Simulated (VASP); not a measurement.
# BN (P6_3mc) in VASP: further runs

Runs on BN. Level: LDA. Tasks: single point.

Everything below comes from runs of VASP 6.6.1. Logs are shortened: lines on timing, memory, paths and dates and some standing lists are left out, and cuts for length are marked.

## (1) The cell of the first run

It takes space group P6_3mc (No. 186, hexagonal). Conventional cell: a = 2.522 Å, b = 2.522 Å, c = 4.175 Å, α = 90.00°, β = 90.00°, γ = 120.00°. Within 2.1 Å of B (site symmetry 3m) lie 4 N at 1.55 to 1.56 Å. N (site symmetry 3m) has 4 B at 1.55 to 1.56 Å within 2.1 Å.

## (2) Single point, LDA

The input, INCAR:

```
PREC = Accurate
ENCUT = 1330
EDIFF = 1E-6
ISMEAR = 0
SIGMA = 0.1
LREAL = F
LASPH = T
NELM = 120
ALGO = Normal
ISIF = 2
LWAVE = F
LCHARG = F
GGA = CA
NBANDS = 16
GGA_COMPAT = F
```

The input, KPOINTS:

```
Automatic mesh
0
Gamma
  9 9 6
```

The input, POSCAR:

```
BN
1.0
    2.5224740953      0.0000000000      0.0000000000
   -1.2612370476      2.1845266469      0.0000000000
    0.0000000000      0.0000000000      4.1751807468
B N
2 2
Direct
    0.6666666667      0.3333333333      0.9996955531
    0.3333333333      0.6666666667      0.4996955531
    0.6666666667      0.3333333333      0.6253044469
    0.3333333333      0.6666666667      0.1253044469
```

Potentials or basis: VASP PAW LDA potentials, release 64 (B_h, N_h).

The run is started by

```bash
$ cat potpaw_LDA.64/B_h/POTCAR potpaw_LDA.64/N_h/POTCAR > POTCAR
$ mpirun -np 1 vasp_std > vasp.out
```

OUTCAR:

```text
PREC = Accurate
   ENCUT = 1330
   EDIFF = 1E-6
   ISMEAR = 0
   LREAL = F
   LASPH = T
   NELM = 120
   ISIF = 2
   GGA = CA

 ion  position               nearest neighbor table
   1  0.667  0.333  1.000-
   2  0.333  0.667  0.500-
   3  0.667  0.333  0.625-
   4  0.333  0.667  0.125-

  LATTYP: Found a hexagonal cell.
 ALAT       =     2.5224740953
 C/A-ratio  =     1.6551927152

  Lattice vectors:

 A1 = (   2.5224740953,   0.0000000000,   0.0000000000)
 A2 = (  -1.2612370476,   2.1845266469,   0.0000000000)
 A3 = (   0.0000000000,   0.0000000000,   4.1751807468)

Analysis of symmetry for initial positions (statically):
=====================================================================
 Subroutine PRICEL returns:
 Original cell was already a primitive cell.

 Routine SETGRP: Setting up the symmetry group for a
 hexagonal supercell.

 Subroutine GETGRP returns: Found 12 space group operations
 (whereof  6 operations were pure point group operations)
 out of a pool of 24 trial point group operations.

The static configuration has the point symmetry C_3v.
 The point group associated with its full space group is C_6v.

Analysis of symmetry for dynamics (positions and initial velocities):
=====================================================================
 Subroutine PRICEL returns:
 Original cell was already a primitive cell.

 Routine SETGRP: Setting up the symmetry group for a
 hexagonal supercell.

 Subroutine GETGRP returns: Found 12 space group operations
 (whereof  6 operations were pure point group operations)
 out of a pool of 24 trial point group operations.

The dynamic configuration has the point symmetry C_3v.
 The point group associated with its full space group is C_6v.

 Subroutine INISYM returns: Found 12 space group operations
 (whereof  6 operations are pure point group operations),
 and found     1 'primitive' translations

----------------------------------------------------------------------------------------

                                     Primitive cell

  volume of cell :      23.0070

  direct lattice vectors                    reciprocal lattice vectors
     2.522474095  0.000000000  0.000000000     0.396436182  0.228882536  0.000000000
    -1.261237048  2.184526647  0.000000000     0.000000000  0.457765073  0.000000000
     0.000000000  0.000000000  4.175180747     0.000000000  0.000000000  0.239510589

  length of vectors
     2.522474095  2.522474095  4.175180747     0.457765073  0.457765073  0.239510589

  position of ions in fractional coordinates (direct lattice)
     0.666666667  0.333333333  0.999695553
     0.333333333  0.666666667  0.499695553
     0.666666667  0.333333333  0.625304447
     0.333333333  0.666666667  0.125304447

  ion indices of the primitive-cell ions
   primitive index   ion index
                 1           1
                 2           2
                 3           3
                 4           4

----------------------------------------------------------------------------------------

 KPOINTS: Automatic mesh

Automatic generation of k-mesh.
 Grid dimensions read from file:
 generate k-points for:    9    9    6

 Generating k-lattice:

  Cartesian coordinates                     Fractional coordinates (reciprocal lattice)
     0.044048465  0.025431393  0.000000000     0.111111111  0.000000000  0.000000000
     0.000000000  0.050862786  0.000000000     0.000000000  0.111111111  0.000000000
     0.000000000  0.000000000  0.039918432     0.000000000  0.000000000  0.166666667

  Length of vectors
     0.050862786  0.050862786  0.039918432

  Shift w.r.t. Gamma in fractional coordinates (k-lattice)
     0.000000000  0.000000000  0.000000000

 Subroutine IBZKPT returns following result:
 ===========================================

 Found     48 irreducible k-points:

 Following reciprocal coordinates:
            Coordinates               Weight
  0.000000  0.000000  0.000000      1.000000
  0.111111  0.000000  0.000000      6.000000
  0.222222  0.000000  0.000000      6.000000
  0.333333 -0.000000  0.000000      6.000000
  0.444444  0.000000  0.000000      6.000000
  0.111111  0.111111  0.000000      6.000000
[... 16 lines left out ...]
  0.333333  0.222222  0.166667     24.000000
  0.333333  0.333333  0.166667      4.000000
 [... further k-points ...]
   k-points           NKPTS =     48   k-points in BZ     NKDIM =     48   number of bands    NBANDS=     16
   number of dos      NEDOS =    301   number of ions     NIONS =      4
   total plane-waves  NPLWV =  45000
   dimension x,y,z NGX =    30 NGY =   30 NGZ =   50
   dimension x,y,z NGXF=    60 NGYF=   60 NGZF=  100
   ions per type =               2   2
   NGX,Y,Z   is equivalent  to a cutoff of  19.77, 19.77, 19.91 a.u.
   NGXF,Y,Z  is equivalent  to a cutoff of  39.54, 39.54, 39.82 a.u.
 SYSTEM =  unknown system
   PREC   = accura    normal or accurate (medium, high low for compatibility)
   ISTART =      0    job   : 0-new  1-cont  2-samecut
   ICHARG =      2    charge: 1-file 2-atom 10-const
   ISPIN  =      1    spin polarized calculation?
   LNONCOLLINEAR =      F non collinear calculations
   LSORBIT =      F    spin-orbit coupling
   LASPH  =      T    aspherical Exc in radial PAW
   ENCUT  = 1330.0 eV  97.75 Ry    9.89 a.u.   7.50  7.50 12.42*2*pi/ulx,y,z
   NELM   =    120;   NELMIN=  2; NELMDL= -5     # of ELM steps
   EDIFF  = 0.1E-05   stopping-criterion for ELM
   LREAL  =      F    real-space projection
   EDIFFG = 0.1E-04   stopping-criterion for IOM
   NSW    =      0    number of steps for IOM
   IBRION =     -1    ionic relax: 0-MD 1-quasi-New 2-CG
   NFREE  =      0    steps in history (QN), initial steepest desc. (CG)
   ISIF   =      2    stress and relaxation
   ISYM   =      2    0-nonsym 1-usesym 2-fastsym
   POTIM  = 0.5000    time-step for ionic-motion
   TEBEG  =    0.0;   TEEND  =   0.0 temperature during run
   PSTRESS=    0.0 pullay stress
   NELECT =      16.0000    total number of electrons
   NUPDOWN=      -1.0000    fix difference up-down
   EMIN   =  10.00;   EMAX   =-10.00  energy-range for DOS
   EFERMI =   0.00;   METHOD = LEGACY
   ISMEAR =     0;   SIGMA  =   0.10  broadening in eV -4-tet -1-fermi 0-gaus
   EFERMI_NEDOS =   21; number of points for ismear=-14 and -15
   IALGO  =     38    algorithm
   IMIX   =      4    mixing-type and parameters
     AMIX     =   0.40;   BMIX     =  1.00
     AMIX_MAG =   1.60;   BMIX_MAG =  1.00
  volume/ion in A,a.u.               =       5.75        38.81
  Fermi-wavevector in a.u.,A,eV,Ry     =   1.450424  2.740904 28.622990  2.103730
  Thomas-Fermi vector in A             =   2.568038
   LORBIT       =      0    0 simple, 1 ext, 2 COOP (PROOUT), +10 PAW based schemes
   GGA     = CA    functional components
   LHFCALC =     F    Hartree Fock is set to
   AEXX    =    0.0000 exact exchange contribution
   IVDW    =     0    specifies the selected vdW correction
   LEPSILON=     F    determine dielectric tensor
   LRPA    =     F    only Hartree local field effects (RPA)
 non-spin polarized calculation
 Gauss-broadening in eV      SIGMA  =   0.10
  energy-cutoff  :     1330.00
  volume of cell :       23.01
 maximum number of plane-waves:      2559
 NGX is ok and might be reduce to    30

 number of electron      16.0000000 magnetization

 Free energy of the ion-electron system (eV)
  ---------------------------------------------------
  ext. energy  EPLUGINS =         0.00000000
  ---------------------------------------------------
  free energy    TOTEN  =       -38.77012559 eV

  energy without entropy =      -38.77012559  energy(sigma->0) =      -38.77012559

 E-fermi :   9.8567     XC(G=0): -13.3889

 val. band max:        9.3923076581   @ k =   0.0000   0.0000   0.0000
 cond. band min:      14.2981348579   @ k =   0.3333   0.3333   0.0000
 fundamental gap:      4.9058271998
 Fermi energy:         9.8567280150

 k-point     1 :       0.0000    0.0000    0.0000
  band No.  band energies     occupation
      1     -11.1689      2.00000
      2      -6.8310      2.00000
      3      -1.8176      2.00000
      4       7.2047      2.00000
      5       7.2047      2.00000
      6       9.0940      2.00000
[... 8 lines left out ...]
     15      21.3623      0.00000
     16      25.6972      0.00000

 k-point     2 :       0.1111    0.0000    0.0000
  band No.  band energies     occupation
      1     -10.8938      2.00000
      2      -6.6185      2.00000
      3      -1.5470      2.00000
      4       6.0202      2.00000
      5       6.7082      2.00000
      6       8.4166      2.00000
[... 8 lines left out ...]
     15      22.1425      0.00000
     16      25.2630      0.00000

 k-point     3 :       0.2222    0.0000    0.0000
  band No.  band energies     occupation
      1     -10.0833      2.00000
      2      -6.0366      2.00000
      3      -0.7550      2.00000
      4       3.4841      2.00000
      5       5.7054      2.00000
      6       6.2279      2.00000
[... 8 lines left out ...]
     15      23.9833      0.00000
     16      24.6978      0.00000

 k-point     4 :       0.3333   -0.0000    0.0000
  band No.  band energies     occupation
      1      -8.8002      2.00000
      2      -5.3590      2.00000
      3       0.4277      2.00000
      4       1.0549      2.00000
      5       3.8162      2.00000
      6       4.8120      2.00000
[... 8 lines left out ...]
     15      25.4722      0.00000
     16      25.9610      0.00000
[... 324 lines left out ...]
 k-point    22 :       0.2222    0.2222    0.1667
  band No.  band energies     occupation
      1      -7.9294      2.00000
      2      -5.3632      2.00000
      3       0.7476      2.00000
      4       1.7763      2.00000
      5       2.5301      2.00000
      6       3.8049      2.00000
[... 8 lines left out ...]
     15      24.8301      0.00000
     16      25.8448      0.00000

 k-point    23 :       0.3333    0.2222    0.1667
  band No.  band energies     occupation
      1      -6.5535      2.00000
      2      -5.2341      2.00000
      3       0.0468      2.00000
      4       1.2059      2.00000
      5       2.2466      2.00000
      6       3.5677      2.00000
[... 8 lines left out ...]
     15      25.4765      0.00000
     16      26.1130      0.00000

 k-point    24 :       0.3333    0.3333    0.1667
  band No.  band energies     occupation
      1      -5.5862      2.00000
      2      -5.5862      2.00000
      3      -0.0141      2.00000
      4       1.4788      2.00000
      5       1.4788      2.00000
      6       3.3254      2.00000
[... 8 lines left out ...]
     15      25.7375      0.00000
     16      25.7375      0.00000

 [... further k-points ...]

------------------------ aborting loop because EDIFF is reached ----------------------------------------

  FORCE on cell =-STRESS in cart. coord.  units (eV):
  Direction    XX          YY          ZZ          XY          YZ          ZX
  --------------------------------------------------------------------------------------
  -------------------------------------------------------------------------------------
  Total        0.1400306      0.1400306      0.0940697      0.0000000      0.0000000      0.0000000
  in kB        9.7515619      9.7515619      6.5508981      0.0000000      0.0000000      0.0000000
  external PRESSURE =       8.6846740 kB  Pullay stress =       0.0000000 kB

 VOLUME and BASIS-vectors are now :
 -----------------------------------------------------------------------------
  energy-cutoff  :     1330.00
  volume of cell :       23.01
      direct lattice vectors                 reciprocal lattice vectors
     2.522474095  0.000000000  0.000000000     0.396436182  0.228882536  0.000000000
    -1.261237048  2.184526647  0.000000000     0.000000000  0.457765073  0.000000000
     0.000000000  0.000000000  4.175180747     0.000000000  0.000000000  0.239510589

 POSITION                                       TOTAL-FORCE (eV/Angst)
 -----------------------------------------------------------------------------------
      1.26124      0.72818      4.17391        -0.000000     -0.000000     -0.002038
     -0.00000      1.45635      2.08632         0.000000     -0.000000     -0.002038
      1.26124      0.72818      2.61076        -0.000000     -0.000000      0.002038
     -0.00000      1.45635      0.52317         0.000000      0.000000      0.002038
 -----------------------------------------------------------------------------------
    total drift:                                0.000000     -0.000000      0.000885

  FREE ENERGIE OF THE ION-ELECTRON SYSTEM (eV)
  ---------------------------------------------------
  free  energy   TOTEN  =       -38.7701255854 eV

  energy  without entropy=      -38.7701255854  energy(sigma->0) =      -38.77012559
```

Wall time 46 s (1 thread of Intel Xeon Platinum 8259CL at 2.50GHz (Skylake/Cascade Lake), shared host); peak memory 0.2 GiB.

Results:

| Property | Result |
| --- | --- |
| Free energy | -38.7701 eV |
| Pressure | 0.9 GPa |
| Band gap on the k mesh | 4.91 eV (least direct gap 8.28 eV) |

Forces on the atoms (eV/Å):
```
B    0.000  0.000 -0.002
B    0.000  0.000 -0.002
N    0.000  0.000  0.002
N    0.000  0.000  0.002
```

## (3) Single point, LDA

The input, INCAR:

```
ALGO     = Normal         # electronic algorithm
EDIFF    = 1E-6           # SCF threshold, eV
ENCUT    = 1330           # plane-wave cutoff, eV
GGA_COMPAT= F            
ISIF     = 2              # what is computed and relaxed
ISMEAR   = 0              # smearing method
LASPH    = T              # aspherical terms in the spheres
LCHARG   = T              # write CHGCAR
LELF     = T              # ELF
LREAL    = F              # projectors in reciprocal space
LVHAR    = T            
LWAVE    = F              # write WAVECAR
NBANDS   = 16             # bands
NELM     = 120            # most SCF steps
PREC     = Accurate       # precision mode
SIGMA    = 0.02           # smearing width, eV
```

The input, KPOINTS:

```
k-points
0
Gamma
  12 12 6
```

The input, POSCAR:

```
BN
1.0
    2.5226742886      0.0000000000      0.0000000000
   -1.2613371443      2.1847000194      0.0000000000
    0.0000000000      0.0000000000      4.1744160602
B N
2 2
Direct
    0.6666666667      0.3333333333      0.9997116889
    0.3333333333      0.6666666667      0.4997116889
    0.6666666667      0.3333333333      0.6252883111
    0.3333333333      0.6666666667      0.1252883111
```

Potentials or basis: VASP PAW LDA potentials, release 64 (B_h, N_h).

The run is started by

```bash
$ cat potpaw_LDA.64/B_h/POTCAR potpaw_LDA.64/N_h/POTCAR > POTCAR
$ mpirun -np 1 vasp_std > vasp.out
```

OUTCAR:

```text
EDIFF = 1E-6
   ENCUT = 1330
   ISIF = 2
   ISMEAR = 0
   LASPH = T
   LREAL = F
   NELM = 120
   PREC = Accurate

 ion  position               nearest neighbor table
   1  0.667  0.333  1.000-
   2  0.333  0.667  0.500-
   3  0.667  0.333  0.625-
   4  0.333  0.667  0.125-

  LATTYP: Found a hexagonal cell.
 ALAT       =     2.5226742886
 C/A-ratio  =     1.6547582377

  Lattice vectors:

 A1 = (   2.5226742886,   0.0000000000,   0.0000000000)
 A2 = (  -1.2613371443,   2.1847000194,   0.0000000000)
 A3 = (   0.0000000000,   0.0000000000,   4.1744160602)

Analysis of symmetry for initial positions (statically):
=====================================================================
 Subroutine PRICEL returns:
 Original cell was already a primitive cell.

 Routine SETGRP: Setting up the symmetry group for a
 hexagonal supercell.

 Subroutine GETGRP returns: Found 12 space group operations
[... 171 lines left out ...]

 E-fermi :   9.5333     XC(G=0): -13.3890

 val. band max:        9.3916941706   @ k =   0.0000   0.0000   0.0000
 cond. band min:      14.3006149212   @ k =   0.3333   0.3333   0.0000
 fundamental gap:      4.9089207506
 Fermi energy:         9.5333183703

 k-point     1 :       0.0000    0.0000    0.0000
  band No.  band energies     occupation
      1     -11.1689      2.00000
      2      -6.8284      2.00000
      3      -1.8166      2.00000
      4       7.2025      2.00000
      5       7.2025      2.00000
      6       9.0965      2.00000
[... 433 lines left out ...]
      3       0.3733      2.00000
      4       1.8543      2.00000
      5       3.3500      2.00000
      6       4.9576      2.00000
[... 8 lines left out ...]
     15      25.5695      0.00000
     16      25.9417      0.00000

 [... further k-points ...]

------------------------ aborting loop because EDIFF is reached ----------------------------------------

  FORCE on cell =-STRESS in cart. coord.  units (eV):
  Direction    XX          YY          ZZ          XY          YZ          ZX
  --------------------------------------------------------------------------------------
  -------------------------------------------------------------------------------------
  Total        0.1289646      0.1289646      0.1213505      0.0000000      0.0000000      0.0000000
  in kB        8.9811577      8.9811577      8.4509083      0.0000000      0.0000000      0.0000000
  external PRESSURE =       8.8044079 kB  Pullay stress =       0.0000000 kB

 VOLUME and BASIS-vectors are now :
 -----------------------------------------------------------------------------
  energy-cutoff  :     1330.00
  volume of cell :       23.01
      direct lattice vectors                 reciprocal lattice vectors
     2.522674289  0.000000000  0.000000000     0.396404722  0.228864373  0.000000000
    -1.261337144  2.184700019  0.000000000     0.000000000  0.457728746  0.000000000
     0.000000000  0.000000000  4.174416060     0.000000000  0.000000000  0.239554464

 POSITION                                       TOTAL-FORCE (eV/Angst)
 -----------------------------------------------------------------------------------
      1.26134      0.72823      4.17321        -0.000000      0.000000     -0.004942
     -0.00000      1.45647      2.08600         0.000000      0.000000     -0.004942
      1.26134      0.72823      2.61021        -0.000000      0.000000      0.004942
     -0.00000      1.45647      0.52301         0.000000     -0.000000      0.004942
 -----------------------------------------------------------------------------------
    total drift:                                0.000000     -0.000000      0.000879

  FREE ENERGIE OF THE ION-ELECTRON SYSTEM (eV)
  ---------------------------------------------------
  free  energy   TOTEN  =       -38.7701730644 eV

  energy  without entropy=      -38.7701730644  energy(sigma->0) =      -38.77017306
```

Wall time 58 s (1 thread of Intel Xeon Platinum 8488C (Sapphire Rapids), shared host); peak memory 0.22 GiB.

Results:

| Quantity | Value |
| --- | --- |
| Free energy | -38.7702 eV |
| Pressure | 0.9 GPa |
| Largest force | 0.005 eV/Å |
| Band gap on the k mesh | 4.91 eV (least direct gap 8.28 eV) |

Forces in eV/Å, atoms in the order of the input:
```
B    0.000  0.000 -0.005
B    0.000  0.000 -0.005
N    0.000  0.000  0.005
N    0.000  0.000  0.005
```
